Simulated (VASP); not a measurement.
# MgO in VASP: notebook

Runs on MgO. Level: PBE+D3(BJ). Tasks: single point.

Everything below comes from runs of VASP 6.6.1. Logs are shortened: lines on timing, memory, paths and dates and some standing lists are left out, and cuts for length are marked.

**1. The cell of the first run**

The cell holds a slab with vacuum, 2 atoms: a = 3.384 Å, b = 3.384 Å, c = 28.000 Å, α = 90.00°, β = 90.00°, γ = 120.00°.

**2. Single point, PBE+D3(BJ)**

INCAR

```
SYSTEM = MgO
  PREC = Accurate
  ENCUT = 520
  EDIFF = 1E-6
  ISMEAR = 0
  SIGMA = 0.02
  LREAL = .FALSE.
  LASPH = .TRUE.
  NELM = 120
  ALGO = Normal
  ISIF = 2
  LWAVE = .FALSE.
  LCHARG = .FALSE.
  LDIPOL = .TRUE.
  IDIPOL = 3
  DIPOL = 0.5 0.5 0.500
  GGA = PE
  IVDW = 12
  NBANDS = 11
  GGA_COMPAT = .FALSE.
  NELMDL = -8
```

KPOINTS

```
regular mesh
0
G
  9 9 1
  0 0 0
```

POSCAR

```
MgO
1.0
    3.3840000000      0.0000000000      0.0000000000
   -1.6920000000      2.9306299664      0.0000000000
    0.0000000000      0.0000000000     28.0000000000
Mg O
1 1
Direct
    0.3333333333      0.6666666667      0.5178571429
    0.6666666667      0.3333333333      0.4821428571
```

Potentials or basis: VASP PAW PBE potentials, release 64 (Mg, O).

Command:

```
> cat potpaw_PBE.64/Mg/POTCAR potpaw_PBE.64/O/POTCAR > POTCAR
> mpirun -np 1 vasp_std > vasp.out
```

OUTCAR:

```text
SYSTEM = MgO
   PREC = Accurate
   ENCUT = 520
   EDIFF = 1E-6
   ISMEAR = 0
   LREAL = .FALSE.
   LASPH = .TRUE.
   NELM = 120
   ISIF = 2
   GGA = PE
   IVDW = 12
   NELMDL = -8
 IVDW          = 12

 ion  position               nearest neighbor table
   1  0.333  0.667  0.518-   2 2.19   2 2.19   2 2.19
   2  0.667  0.333  0.482-   1 2.19   1 2.19   1 2.19

  LATTYP: Found a hexagonal cell.
 ALAT       =     3.3840000000
 C/A-ratio  =     8.2742316785

  Lattice vectors:

 A1 = (   3.3840000000,   0.0000000000,   0.0000000000)
 A2 = (  -1.6920000000,   2.9306299664,   0.0000000000)
 A3 = (   0.0000000000,   0.0000000000,  28.0000000000)

Analysis of symmetry for initial positions (statically):
=====================================================================
 Subroutine PRICEL returns:
 Original cell was already a primitive cell.

 Routine SETGRP: Setting up the symmetry group for a
 hexagonal supercell.

 Subroutine GETGRP returns: Found  6 space group operations
 (whereof  6 operations were pure point group operations)
 out of a pool of 24 trial point group operations.

The static configuration has the point symmetry C_3v.

Analysis of symmetry for dynamics (positions and initial velocities):
=====================================================================
 Subroutine PRICEL returns:
 Original cell was already a primitive cell.

 Routine SETGRP: Setting up the symmetry group for a
 hexagonal supercell.

 Subroutine GETGRP returns: Found  6 space group operations
 (whereof  6 operations were pure point group operations)
 out of a pool of 24 trial point group operations.

The dynamic configuration has the point symmetry C_3v.

 Subroutine INISYM returns: Found  6 space group operations
 (whereof  6 operations are pure point group operations),
 and found     1 'primitive' translations

----------------------------------------------------------------------------------------

                                     Primitive cell

  volume of cell :     277.6831

  direct lattice vectors                    reciprocal lattice vectors
     3.384000000  0.000000000  0.000000000     0.295508274  0.170611782  0.000000000
    -1.692000000  2.930629966  0.000000000     0.000000000  0.341223563  0.000000000
     0.000000000  0.000000000 28.000000000     0.000000000  0.000000000  0.035714286

  length of vectors
     3.384000000  3.384000000 28.000000000     0.341223563  0.341223563  0.035714286

  position of ions in fractional coordinates (direct lattice)
     0.333333333  0.666666667  0.517857143
     0.666666667  0.333333333  0.482142857

  ion indices of the primitive-cell ions
   primitive index   ion index
                 1           1
                 2           2

----------------------------------------------------------------------------------------

 KPOINTS: regular mesh

Automatic generation of k-mesh.
 Grid dimensions read from file:
 generate k-points for:    9    9    1

 Generating k-lattice:

  Cartesian coordinates                     Fractional coordinates (reciprocal lattice)
     0.032834253  0.018956865  0.000000000     0.111111111  0.000000000  0.000000000
     0.000000000  0.037913729  0.000000000     0.000000000  0.111111111  0.000000000
     0.000000000  0.000000000  0.035714286     0.000000000  0.000000000  1.000000000

  Length of vectors
     0.037913729  0.037913729  0.035714286

  Shift w.r.t. Gamma in fractional coordinates (k-lattice)
     0.000000000  0.000000000  0.000000000

 Subroutine IBZKPT returns following result:
 ===========================================

 Found     12 irreducible k-points:

 Following reciprocal coordinates:
            Coordinates               Weight
  0.000000  0.000000  0.000000      1.000000
  0.111111  0.000000  0.000000      6.000000
  0.222222 -0.000000  0.000000      6.000000
  0.333333 -0.000000  0.000000      6.000000
  0.444444 -0.000000  0.000000      6.000000
  0.111111  0.111111  0.000000      6.000000
  0.222222  0.111111  0.000000     12.000000
  0.333333  0.111111  0.000000     12.000000
  0.444444  0.111111  0.000000      6.000000
  0.222222  0.222222  0.000000      6.000000
  0.333333  0.222222  0.000000     12.000000
  0.333333  0.333333  0.000000      2.000000
   k-points           NKPTS =     12   k-points in BZ     NKDIM =     12   number of bands    NBANDS=     11
   number of dos      NEDOS =    301   number of ions     NIONS =      2
   total plane-waves  NPLWV = 164640
   dimension x,y,z NGX =    28 NGY =   28 NGZ =  210
   dimension x,y,z NGXF=    56 NGYF=   56 NGZF=  420
   ions per type =               1   1
   NGX,Y,Z   is equivalent  to a cutoff of  13.76, 13.76, 12.47 a.u.
   NGXF,Y,Z  is equivalent  to a cutoff of  27.51, 27.51, 24.94 a.u.
 SYSTEM =  MgO
   PREC   = accura    normal or accurate (medium, high low for compatibility)
   ISTART =      0    job   : 0-new  1-cont  2-samecut
   ICHARG =      2    charge: 1-file 2-atom 10-const
   ISPIN  =      1    spin polarized calculation?
   LNONCOLLINEAR =      F non collinear calculations
   LSORBIT =      F    spin-orbit coupling
   LASPH  =      T    aspherical Exc in radial PAW
   ENCUT  =  520.0 eV  38.22 Ry    6.18 a.u.   6.29  6.29 52.06*2*pi/ulx,y,z
   NELM   =    120;   NELMIN=  2; NELMDL= -8     # of ELM steps
   EDIFF  = 0.1E-05   stopping-criterion for ELM
   LREAL  =      F    real-space projection
   EDIFFG = 0.1E-04   stopping-criterion for IOM
   NSW    =      0    number of steps for IOM
   IBRION =     -1    ionic relax: 0-MD 1-quasi-New 2-CG
   NFREE  =      0    steps in history (QN), initial steepest desc. (CG)
   ISIF   =      2    stress and relaxation
   ISYM   =      2    0-nonsym 1-usesym 2-fastsym
   POTIM  = 0.5000    time-step for ionic-motion
   TEBEG  =    0.0;   TEEND  =   0.0 temperature during run
   PSTRESS=    0.0 pullay stress
   NELECT =       8.0000    total number of electrons
   NUPDOWN=      -1.0000    fix difference up-down
   EMIN   =  10.00;   EMAX   =-10.00  energy-range for DOS
   EFERMI =   0.00;   METHOD = LEGACY
   ISMEAR =     0;   SIGMA  =   0.02  broadening in eV -4-tet -1-fermi 0-gaus
   EFERMI_NEDOS =   21; number of points for ismear=-14 and -15
   IALGO  =     38    algorithm
   IMIX   =      4    mixing-type and parameters
     AMIX     =   0.40;   BMIX     =  1.00
     AMIX_MAG =   1.60;   BMIX_MAG =  1.00
  volume/ion in A,a.u.               =     138.84       936.95
  Fermi-wavevector in a.u.,A,eV,Ry     =   0.501867  0.948391  3.426902  0.251870
  Thomas-Fermi vector in A             =   1.510595
   LORBIT       =      0    0 simple, 1 ext, 2 COOP (PROOUT), +10 PAW based schemes
   GGA     = PE    functional components
   LHFCALC =     F    Hartree Fock is set to
   AEXX    =    0.0000 exact exchange contribution
   IVDW    =    12    specifies the selected vdW correction
   LEPSILON=     F    determine dielectric tensor
   LRPA    =     F    only Hartree local field effects (RPA)
 non-spin polarized calculation
 Gauss-broadening in eV      SIGMA  =   0.02
  energy-cutoff  :      520.00
  volume of cell :      277.68
 maximum number of plane-waves:      7545
 NGX is ok and might be reduce to    28
   NGX = 13   NGY = 13   NGZ =105

 number of electron       8.0000003 magnetization

 dipolmoment           0.000000      0.000000     -0.318709 electrons x Angstroem

 Free energy of the ion-electron system (eV)
  ---------------------------------------------------
  ext. energy  EPLUGINS =         0.00000000
  ---------------------------------------------------
  free energy    TOTEN  =        -8.51237390 eV

  energy without entropy =       -8.51237390  energy(sigma->0) =       -8.51237390

 E-fermi :  -4.7891     XC(G=0):  -1.5032

 val. band max:       -4.9442512174   @ k =   0.0000   0.0000   0.0000
 cond. band min:      -4.6757099813   @ k =   0.0000   0.0000   0.0000
 fundamental gap:      0.2685412361
 Fermi energy:        -4.7890512160

 k-point     1 :       0.0000    0.0000    0.0000
  band No.  band energies     occupation
      1     -20.3088      2.00000
      2      -7.5695      2.00000
      3      -4.9443      2.00000
      4      -4.9443      2.00000
      5      -4.6757      0.00000
      6      -2.3667      0.00000
      7      -1.7641      0.00000
      8      -0.7779      0.00000
      9       0.4251      0.00000
     10       1.6691      0.00000
     11       2.9098      0.00000

 k-point     2 :       0.1111    0.0000    0.0000
  band No.  band energies     occupation
      1     -20.2766      2.00000
      2      -7.4384      2.00000
      3      -5.2297      2.00000
      4      -4.9858      2.00000
      5      -4.5241      0.00000
      6      -2.1468      0.00000
      7      -1.5436      0.00000
      8      -0.5475      0.00000
      9       0.6753      0.00000
     10       1.9331      0.00000
     11       3.1214      0.00000

 k-point     3 :       0.2222   -0.0000    0.0000
  band No.  band energies     occupation
      1     -20.1938      2.00000
      2      -7.1058      2.00000
      3      -5.7374      2.00000
      4      -5.0883      2.00000
      5      -4.1780      0.00000
      6      -1.5082      0.00000
      7      -0.8971      0.00000
      8       0.1091      0.00000
      9       1.3572      0.00000
     10       2.6130      0.00000
     11       3.4039      0.00000
[... 99 lines left out ...]
 k-point    11 :       0.3333    0.2222    0.0000
  band No.  band energies     occupation
      1     -20.0058      2.00000
      2      -6.6645      2.00000
      3      -5.8753      2.00000
      4      -5.7267      2.00000
      5      -2.1232      0.00000
      6      -0.4694      0.00000
      7       1.2655      0.00000
      8       1.7167      0.00000
      9       2.3187      0.00000
     10       3.2886      0.00000
     11       3.5618      0.00000

 k-point    12 :       0.3333    0.3333    0.0000
  band No.  band energies     occupation
      1     -19.9888      2.00000
      2      -6.3220      2.00000
      3      -6.3141      2.00000
      4      -5.6927      2.00000
      5      -1.0934      0.00000
      6      -0.8619      0.00000
      7       0.1288      0.00000
      8       3.1771      0.00000
      9       3.3588      0.00000
     10       3.4462      0.00000
     11       3.9487      0.00000

------------------------ aborting loop because EDIFF is reached ----------------------------------------

 vacuum level on the upper side and lower side of the slab       (xc-potential included)        -2.860         2.845

 Edisp (eV)   -0.14868

 E8    (eV) :    -0.0623

  FORCE on cell =-STRESS in cart. coord.  units (eV):
  Direction    XX          YY          ZZ          XY          YZ          ZX
  --------------------------------------------------------------------------------------
  -------------------------------------------------------------------------------------
  Total      -2.52797    -2.52797    -4.44805     0.00000     0.00000     0.00000
  in kB     -14.58592   -14.58592   -25.66441     0.00000     0.00000     0.00000
  external pressure =      -18.28 kB  Pullay stress =        0.00 kB

 VOLUME and BASIS-vectors are now :
 -----------------------------------------------------------------------------
  energy-cutoff  :      520.00
  volume of cell :      277.68
      direct lattice vectors                 reciprocal lattice vectors
     3.384000000  0.000000000  0.000000000     0.295508274  0.170611782  0.000000000
    -1.692000000  2.930629966  0.000000000     0.000000000  0.341223563  0.000000000
     0.000000000  0.000000000 28.000000000     0.000000000  0.000000000  0.035714286

 POSITION                                       TOTAL-FORCE (eV/Angst)
 -----------------------------------------------------------------------------------
     -0.00000      1.95375     14.50000         0.000000      0.000000     -4.460551
      1.69200      0.97688     13.50000        -0.000000      0.000000      4.460551
 -----------------------------------------------------------------------------------
    total drift:                                0.000000     -0.000000      0.000023

  FREE ENERGIE OF THE ION-ELECTRON SYSTEM (eV)
  ---------------------------------------------------
  free  energy   TOTEN  =        -8.6610541287 eV

  energy  without entropy=       -8.6610541287  energy(sigma->0) =       -8.66105413

 vacuum level on the upper side and lower side of the slab        -2.306         3.561
```

Run time: 87 s. Hardware: 1 thread of Intel Xeon (Emerald Rapids), shared host; peak memory 0.42 GiB.

What came out:

| Quantity | Value |
| --- | --- |
| Free energy | -8.6611 eV |
| Largest force | 4.461 eV/Å |
| Band gap on the k mesh | 0.27 eV |
| Dispersion energy per atom | -0.074 eV |

Forces in eV/Å, atoms in the order of the input:
```
Mg   0.000  0.000 -4.461
O    0.000  0.000  4.461
```

Caveat: semilocal functionals underestimate gaps, and a narrow one can read as zero.

**3. Single point, PBE+D3(BJ)**

This run uses another cell than the first one.

INCAR

```
SYSTEM = MgO
PREC = Accurate
ENCUT = 520
EDIFF = 1E-6
ISMEAR = 0
SIGMA = 0.02
LREAL = .False.
LASPH = .True.
NELM = 120
ALGO = Normal
ISIF = 2
LWAVE = .False.
LCHARG = .False.
LDIPOL = .True.
IDIPOL = 3
DIPOL = 0.5 0.5 0.500
GGA = PE
IVDW = 12
NBANDS = 11
GGA_COMPAT = .False.
NELMDL = -8
```

KPOINTS

```
regular mesh
0
Gamma
  9 9 1
  0 0 0
```

POSCAR

```
MgO
1.0
    3.1300000000      0.0000000000      0.0000000000
   -1.5650000000      2.7106595138      0.0000000000
    0.0000000000      0.0000000000     28.0000000000
Mg O
1 1
Direct
    0.3333333333      0.6666666667      0.5051071429
    0.6666666667      0.3333333333      0.4948928571
```

Potentials or basis: VASP PAW PBE potentials, release 64 (Mg, O).

Command:

```
> cat potpaw_PBE.64/Mg/POTCAR potpaw_PBE.64/O/POTCAR > POTCAR
> mpirun -np 1 vasp_std > vasp.out
```

It took 55 s on 1 thread of Intel Xeon 8481C, shared host; peak memory 0.34 GiB.

It converged, with:

```yaml
Free_energy: -10.7737 eV
Largest_force: 1.063 eV/Å
Band_gap_on_the_k_mesh: 2.79 eV (least direct gap 2.86 eV)
Dispersion_energy_per_atom: -0.089 eV
```

Forces on the atoms (eV/Å):
```
Mg   0.000  0.000 -1.063
O    0.000  0.000  1.063
```

Levels at points of the mesh, in eV from the valence-band top:
| k point | band 1 | band 2 | band 3 | band 4 | band 5 | band 6 | band 7 | band 8 |
| --- | --- | --- | --- | --- | --- | --- | --- | --- |
| (0.00, 0.00, 0.00) | -15.48 | -1.25 | -0.07 | -0.07 | 2.79 | 4.45 | 4.97 | 5.84 |

**4. Single point, PBE+D3(BJ)**

This run uses another cell than the first one.

INCAR

```
SYSTEM = MgO
ALGO = Normal ; DIPOL = 0.5 0.5 0.500
EDIFF = 1E-6 ; ENCUT = 520
GGA = PE ; GGA_COMPAT = .False.
IDIPOL = 3 ; ISIF = 2
ISMEAR = 0 ; IVDW = 12
LASPH = .True. ; LCHARG = .False.
LDIPOL = .True. ; LREAL = .False.
LWAVE = .False. ; NBANDS = 11
NELM = 120 ; NELMDL = -8
PREC = Accurate ; SIGMA = 0.02
```

KPOINTS

```
k-points
0
Gamma
  9 9 1
  0 0 0
```

POSCAR

```
MgO
1.0
    3.2570000000      0.0000000000      0.0000000000
   -1.6285000000      2.8206447401      0.0000000000
    0.0000000000      0.0000000000     28.0000000000
Mg O
1 1
Direct
    0.3333333333      0.6666666667      0.5051071429
    0.6666666667      0.3333333333      0.4948928571
```

Command:

```
> cat potpaw_PBE.64/Mg/POTCAR potpaw_PBE.64/O/POTCAR > POTCAR
> mpirun -np 1 vasp_std > vasp.out
```

It took 68 s on 1 thread of Intel Xeon (Emerald Rapids), shared host; peak memory 0.34 GiB.

The run converged. Its results:

```
Free energy                : -10.9394 eV
Largest force              : 1.348 eV/Å
Band gap on the k mesh     : 2.70 eV (least direct gap 2.89 eV)
Dispersion energy per atom : -0.082 eV
```

Forces on the atoms (eV/Å):
```
Mg   0.000  0.000 -1.348
O    0.000  0.000  1.348
```

Levels at points of the mesh, in eV from the valence-band top:
| k point | band 1 | band 2 | band 3 | band 4 | band 5 | band 6 | band 7 | band 8 |
| --- | --- | --- | --- | --- | --- | --- | --- | --- |
| (0.00, 0.00, 0.00) | -15.34 | -1.11 | -0.19 | -0.19 | 2.70 | 4.42 | 4.90 | 5.72 |

**5. Single point, PBE+D3(BJ)**

This run uses another cell than the first one.

INCAR

```
PREC = Accurate ; ENCUT = 520
EDIFF = 1E-6 ; ISMEAR = 0
SIGMA = 0.02 ; LREAL = False
LASPH = True ; NELM = 120
ALGO = Normal ; ISIF = 2
LWAVE = False ; LCHARG = False
LDIPOL = True ; IDIPOL = 3
DIPOL = 0.5 0.5 0.500 ; GGA = PE
IVDW = 12 ; NBANDS = 11
GGA_COMPAT = False ; NELMDL = -8
```

KPOINTS

```
Automatic mesh
0
Gamma
  9 9 1
```

POSCAR

```
MgO
1.0
    3.1720000000      0.0000000000      0.0000000000
   -1.5860000000      2.7470325808      0.0000000000
    0.0000000000      0.0000000000     28.0000000000
Mg O
1 1
Direct
    0.3333333333      0.6666666667      0.5153035714
    0.6666666667      0.3333333333      0.4846964286
```

Command:

```
> cat potpaw_PBE.64/Mg/POTCAR potpaw_PBE.64/O/POTCAR > POTCAR
> mpirun -np 1 vasp_std > vasp.out
```

Wall time 70 s (1 thread of Intel Xeon (Emerald Rapids), shared host); peak memory 0.35 GiB.

Results (log left out):

- Free energy: -9.4340 eV
- Largest force: 3.849 eV/Å
- Band gap on the k mesh: 0.39 eV
- Dispersion energy per atom: -0.085 eV

Forces on the atoms (eV/Å):
```
Mg   0.000  0.000 -3.849
O    0.000  0.000  3.849
```

Levels at points of the mesh, in eV from the valence-band top:
```csv
k point,band 2,band 3,band 4,band 5,band 6,band 7
"(0.00, 0.00, 0.00)",-2.69,0.00,0.00,0.39,2.65,3.26
```

Caveat: semilocal functionals underestimate gaps, and a narrow one can read as zero.

**6. Single point, PBE+D3(BJ)**

This run uses another cell than the first one.

INCAR

```
PREC = Accurate
ENCUT = 520
EDIFF = 1E-6
ISMEAR = 0
SIGMA = 0.02
LREAL = False
LASPH = True
NELM = 120
ALGO = Normal
ISIF = 2
LWAVE = False
LCHARG = True
LDIPOL = True
IDIPOL = 3
DIPOL = 0.5 0.5 0.500
GGA = PE
IVDW = 12
LELF = True
LVHAR = True
LVACPOTAV = True
NBANDS = 11
GGA_COMPAT = False
NELMDL = -8
```

KPOINTS is that of step 5.

POSCAR

```
MgO
1.0
    3.4260000000      0.0000000000      0.0000000000
   -1.7130000000      2.9670030334      0.0000000000
    0.0000000000      0.0000000000     28.0000000000
Mg O
1 1
Direct
    0.3333333333      0.6666666667      0.5076607143
    0.6666666667      0.3333333333      0.4923392857
```

Potentials or basis: VASP PAW PBE potentials, release 64 (Mg, O).

Command:

```
> cat potpaw_PBE.64/Mg/POTCAR potpaw_PBE.64/O/POTCAR > POTCAR
> mpirun -np 1 vasp_std > vasp.out
```

Run time: 2 min. Hardware: 1 thread of Intel Xeon 8481C, shared host; peak memory 0.43 GiB.

It converged, with:

```yaml
Free_energy: -10.5495 eV
Largest_force: 2.209 eV/Å
Band_gap_on_the_k_mesh: 2.12 eV (least direct gap 2.29 eV)
Dispersion_energy_per_atom: -0.074 eV
```

Forces on the atoms (eV/Å):
```
Mg   0.000  0.000 -2.209
O    0.000  0.000  2.209
```

Levels at points of the mesh, in eV from the valence-band top:
```tsv
k point	band 1	band 2	band 3	band 4	band 5	band 6	band 7	band 8
(0.00, 0.00, 0.00)	-15.10	-1.08	-0.16	-0.16	2.12	4.01	4.52	5.38
```

**7. Overview**

```csv
cell,gap on the mesh (eV),largest force (eV/Å)
"a = 3.384, b = 3.384, c = 28.000 Å, angles 90.0, 90.0, 120.0°, 2 atoms, atomic positions A",0.27,4.46
"a = 3.130, b = 3.130, c = 28.000 Å, angles 90.0, 90.0, 120.0°, 2 atoms, atomic positions B",2.79,1.06
"a = 3.257, b = 3.257, c = 28.000 Å, angles 90.0, 90.0, 120.0°, 2 atoms, atomic positions B",2.70,1.35
"a = 3.172, b = 3.172, c = 28.000 Å, angles 90.0, 90.0, 120.0°, 2 atoms, atomic positions C",0.39,3.85
"a = 3.426, b = 3.426, c = 28.000 Å, angles 90.0, 90.0, 120.0°, 2 atoms, atomic positions D",2.12,2.21
```

Alike in all rows: task single point; level PBE+D3(BJ); potentials or basis VASP PAW PBE potentials, release 64 (Mg, O); no spin polarisation; k mesh 9 × 9 × 1; cutoff (eV) 520; smearing gaussian 0.02 eV.

Caveats: semilocal functionals underestimate gaps, and a narrow one can read as zero (at least some runs).

Total energies depend on the potentials used, so only differences within one code and one set of settings carry meaning.
